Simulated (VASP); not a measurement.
# AlAs in VASP: further runs

The runs below take AlAs through single point, with PBE+D3(BJ).

All numbers are computed with VASP 6.6.1; they aren't measurements. Logs are shortened: lines on timing, memory, paths and dates and some standing lists are left out, and cuts for length are marked.

## (1) The cell of the first run

The cell holds a slab with vacuum, 4 atoms: a = 4.038 Å, b = 4.038 Å, c = 18.417 Å, α = 90.00°, β = 90.00°, γ = 120.00°.

## (2) Single point, PBE+D3(BJ)

File INCAR:

```
PREC     = Accurate       # precision mode
ENCUT    = 400            # plane-wave cutoff, eV
EDIFF    = 1E-6           # SCF threshold, eV
ISMEAR   = 0              # smearing method
SIGMA    = 0.05           # smearing width, eV
LREAL    = F              # projectors in reciprocal space
LASPH    = T              # aspherical terms in the spheres
NELM     = 120            # most SCF steps
ALGO     = Normal         # electronic algorithm
ISIF     = 2              # what is computed and relaxed
LWAVE    = F              # write WAVECAR
LCHARG   = F              # write CHGCAR
LDIPOL   = T            
IDIPOL   = 3            
DIPOL    = 0.5 0.5 0.366
GGA      = PE             # functional
IVDW     = 12             # dispersion correction
NBANDS   = 16             # bands
GGA_COMPAT= F            
NELMDL   = -8
```

File KPOINTS:

```
regular mesh
0
Gamma
  9 9 1
```

File POSCAR:

```
AlAs
1.0
    4.0381638309      0.0000000000      0.0000000000
   -2.0190819154      3.4971524622      0.0000000000
    0.0000000000      0.0000000000     18.4172773539
Al As
2 2
Direct
    0.3333333333      0.6666666667      0.2692384212
    0.0000000000      1.0000000000      0.4879807792
    0.6666666667      0.3333333333      0.2443357894
    0.3333333333      0.6666666667      0.4630781474
```

Potentials or basis: VASP PAW PBE potentials, release 64 (Al, As).

The run is started by

```
cat potpaw_PBE.64/Al/POTCAR potpaw_PBE.64/As/POTCAR > POTCAR
mpirun -np 1 vasp_std > vasp.out
```

OUTCAR:

```text
PREC = Accurate
   ENCUT = 400
   EDIFF = 1E-6
   ISMEAR = 0
   LREAL = F
   LASPH = T
   NELM = 120
   ISIF = 2
   GGA = PE
   IVDW = 12
   NELMDL = -8
 IVDW          = 12

 ion  position               nearest neighbor table
   1  0.333  0.667  0.269-   3 2.38   3 2.38   3 2.38
   2  0.000  0.000  0.488-   4 2.38   4 2.38   4 2.38
   3  0.667  0.333  0.244-   1 2.38   1 2.38   1 2.38
   4  0.333  0.667  0.463-   2 2.38   2 2.38   2 2.38

  LATTYP: Found a hexagonal cell.
 ALAT       =     4.0381638309
 C/A-ratio  =     4.5608048918

  Lattice vectors:

 A1 = (   4.0381638309,   0.0000000000,   0.0000000000)
 A2 = (  -2.0190819154,   3.4971524622,   0.0000000000)
 A3 = (   0.0000000000,   0.0000000000,  18.4172773539)

Analysis of symmetry for initial positions (statically):
=====================================================================
 Subroutine PRICEL returns:
 Original cell was already a primitive cell.

 Routine SETGRP: Setting up the symmetry group for a
 hexagonal supercell.

 Subroutine GETGRP returns: Found  6 space group operations
 (whereof  6 operations were pure point group operations)
 out of a pool of 24 trial point group operations.

The static configuration has the point symmetry C_3v.

Analysis of symmetry for dynamics (positions and initial velocities):
=====================================================================
 Subroutine PRICEL returns:
 Original cell was already a primitive cell.

 Routine SETGRP: Setting up the symmetry group for a
 hexagonal supercell.

 Subroutine GETGRP returns: Found  6 space group operations
 (whereof  6 operations were pure point group operations)
 out of a pool of 24 trial point group operations.

The dynamic configuration has the point symmetry C_3v.

 Subroutine INISYM returns: Found  6 space group operations
 (whereof  6 operations are pure point group operations),
 and found     1 'primitive' translations

----------------------------------------------------------------------------------------

                                     Primitive cell

  volume of cell :     260.0902

  direct lattice vectors                    reciprocal lattice vectors
     4.038163831  0.000000000  0.000000000     0.247637303  0.142973464  0.000000000
    -2.019081915  3.497152462  0.000000000     0.000000000  0.285946927  0.000000000
[... 83 lines left out ...]
   ISYM   =      2    0-nonsym 1-usesym 2-fastsym
   POTIM  = 0.5000    time-step for ionic-motion
   TEBEG  =    0.0;   TEEND  =   0.0 temperature during run
   PSTRESS=    0.0 pullay stress
   NELECT =      16.0000    total number of electrons
   NUPDOWN=      -1.0000    fix difference up-down
   EMIN   =  10.00;   EMAX   =-10.00  energy-range for DOS
   EFERMI =   0.00;   METHOD = LEGACY
   ISMEAR =     0;   SIGMA  =   0.05  broadening in eV -4-tet -1-fermi 0-gaus
   EFERMI_NEDOS =   21; number of points for ismear=-14 and -15
   IALGO  =     38    algorithm
   IMIX   =      4    mixing-type and parameters
     AMIX     =   0.40;   BMIX     =  1.00
     AMIX_MAG =   1.60;   BMIX_MAG =  1.00
  volume/ion in A,a.u.               =      65.02       438.79
  Fermi-wavevector in a.u.,A,eV,Ry     =   0.646259  1.221253  5.682489  0.417651
  Thomas-Fermi vector in A             =   1.714184
   LORBIT       =      0    0 simple, 1 ext, 2 COOP (PROOUT), +10 PAW based schemes
   GGA     = PE    functional components
   LHFCALC =     F    Hartree Fock is set to
   AEXX    =    0.0000 exact exchange contribution
   IVDW    =    12    specifies the selected vdW correction
   LEPSILON=     F    determine dielectric tensor
   LRPA    =     F    only Hartree local field effects (RPA)
 non-spin polarized calculation
 Gauss-broadening in eV      SIGMA  =   0.05
  energy-cutoff  :      400.00
  volume of cell :      260.09
 maximum number of plane-waves:      4789
 NGX is ok and might be reduce to    28
   NGX = 13   NGY = 13   NGZ = 61

 number of electron      16.0000000 magnetization

 dipolmoment           0.000000      0.000000     -0.152455 electrons x Angstroem

 Free energy of the ion-electron system (eV)
  ---------------------------------------------------
  ext. energy  EPLUGINS =         0.00000000
  ---------------------------------------------------
  free energy    TOTEN  =       -16.87839827 eV

  energy without entropy =      -16.87839827  energy(sigma->0) =      -16.87839827

 E-fermi :  -1.3116     XC(G=0):  -4.0580

 val. band max:       -1.5572008401   @ k =   0.3333   0.3333   0.0000
 cond. band min:      -0.7634421650   @ k =   0.0000   0.0000   0.0000
 fundamental gap:      0.7937586751
 Fermi energy:        -1.3115994595

 k-point     1 :       0.0000    0.0000    0.0000
  band No.  band energies     occupation
      1     -13.5754      2.00000
      2     -12.3883      2.00000
      3      -5.0785      2.00000
      4      -3.3092      2.00000
      5      -3.2145      2.00000
      6      -3.2145      2.00000
[... 205 lines left out ...]
      3      -7.5919      2.00000
      4      -6.4654      2.00000
      5      -5.8836      2.00000
      6      -4.7375      2.00000
[... 8 lines left out ...]
     15       4.6005      0.00000
     16       4.8744      0.00000

------------------------ aborting loop because EDIFF is reached ----------------------------------------

 vacuum level on the upper side and lower side of the slab       (xc-potential included)        -0.962         0.922

 Edisp (eV)   -0.73494

 E8    (eV) :    -0.3307

  FORCE on cell =-STRESS in cart. coord.  units (eV):
  Direction    XX          YY          ZZ          XY          YZ          ZX
  --------------------------------------------------------------------------------------
  -------------------------------------------------------------------------------------
  Total       0.25217     0.25217    -1.09232     0.00000    -0.00000     0.00000
  in kB       1.55338     1.55338    -6.72877     0.00000    -0.00000     0.00000
  external pressure =       -1.21 kB  Pullay stress =        0.00 kB

 VOLUME and BASIS-vectors are now :
 -----------------------------------------------------------------------------
  energy-cutoff  :      400.00
  volume of cell :      260.09
      direct lattice vectors                 reciprocal lattice vectors
     4.038163831  0.000000000  0.000000000     0.247637303  0.142973464  0.000000000
    -2.019081915  3.497152462  0.000000000     0.000000000  0.285946927  0.000000000
     0.000000000  0.000000000 18.417277354     0.000000000  0.000000000  0.054296842

 POSITION                                       TOTAL-FORCE (eV/Angst)
 -----------------------------------------------------------------------------------
     -0.00000      2.33143      4.95864         0.000000     -0.000000      0.311703
      0.00000      0.00000      8.98728        -0.000000     -0.000000     -0.048439
      2.01908      1.16572      4.50000        -0.000000     -0.000000     -0.014031
     -0.00000      2.33143      8.52864        -0.000000      0.000000     -0.249233
 -----------------------------------------------------------------------------------
    total drift:                                0.000000     -0.000000     -0.000247

  FREE ENERGIE OF THE ION-ELECTRON SYSTEM (eV)
  ---------------------------------------------------
  free  energy   TOTEN  =       -17.6133356390 eV

  energy  without entropy=      -17.6133356390  energy(sigma->0) =      -17.61333564

 vacuum level on the upper side and lower side of the slab         2.114         4.078
```

OSZICAR:

```text
N       E                     dE             d eps       ncg     rms          rms(c)
DAV:   1     0.648899441643E+02    0.64890E+02   -0.41435E+03   384   0.570E+02
DAV:   2    -0.997091486733E+01   -0.74861E+02   -0.66681E+02   512   0.108E+02
DAV:   3    -0.175539229073E+02   -0.75830E+01   -0.74989E+01   520   0.386E+01
[... 17 lines left out ...]
DAV:  21    -0.168783744217E+02   -0.23000E-04   -0.12827E-06   416   0.366E-03    0.127E-03
DAV:  22    -0.168783939849E+02   -0.19563E-04   -0.10292E-06   432   0.304E-03    0.587E-04
DAV:  23    -0.168783964019E+02   -0.24170E-05   -0.99730E-08   368   0.106E-03    0.283E-04
DAV:  24    -0.168783981152E+02   -0.17133E-05   -0.10918E-07   376   0.892E-04    0.208E-04
DAV:  25    -0.168783982676E+02   -0.15240E-06   -0.17827E-08   448   0.357E-04
   1 F= -.17613336E+02 E0= -.17613336E+02  d E =-.231354E-13
```

stdout:

```text
POSCAR found type information on POSCAR AlAs
 POSCAR found :  2 types and       4 ions
 scaLAPACK will be used
 LDA part: xc-table for (Slater+PW92), standard interpolation
 POSCAR, INCAR and KPOINTS ok, starting setup
 FFT: planning ... GRIDC
 FFT: planning ... GRID_SOFT
 FFT: planning ... GRID
 WAVECAR not read
 entering main loop
```

Run time: 30 s. Hardware: 1 thread of Intel Xeon 6975P-C (Granite Rapids), shared host; peak memory 0.29 GiB.

Results:

```yaml
Free_energy: -17.6133 eV
Largest_force: 0.312 eV/Å
Band_gap_on_the_k_mesh: 0.79 eV (least direct gap 1.00 eV)
Dispersion_energy_per_atom: -0.184 eV
```

Forces on the atoms (eV/Å):
```
Al   0.000  0.000  0.312
Al   0.000  0.000 -0.048
As   0.000  0.000 -0.014
As   0.000  0.000 -0.249
```

(Continued in part 2 of 2.)
